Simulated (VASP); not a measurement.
Al16PH3, 20 atoms in the cell. The cell holds a slab with vacuum, 20 atoms: a = 5.728 Å, b = 5.728 Å, c = 17.075 Å, α = 90.00°, β = 90.00°, γ = 90.00°. 

* Program: VASP 6.6.1
* Task: single point
* Functional: LDA
* Potentials or basis: VASP PAW LDA potentials, release 64 (Al, P, H)
* Cutoff: 400 eV
* k mesh: 3 × 3 × 1
* Occupations: gaussian, width 0.15 eV
* Spin: no spin polarisation
* Dipole correction: no
* Further INCAR settings: ALGO = Normal; EDIFF = 1e-06; NBANDS = 44; NELMDL = -8

Potentials or basis: VASP PAW LDA potentials, release 64 (Al, P, H).

Run with:

```console
$ cat potpaw_LDA.64/Al/POTCAR potpaw_LDA.64/P/POTCAR potpaw_LDA.64/H/POTCAR > POTCAR
$ mpirun -np 1 vasp_std > vasp.out
```

Hardware: 1 thread of Intel Xeon 8481C, on a shared host.

Problem. Estimate the wall time of this run.

Solution. Wall time 2.6 min on 1 thread of Intel Xeon 8481C (shared host), peak memory 0.36 GiB. Counts: scf iterations 24, k points 5.
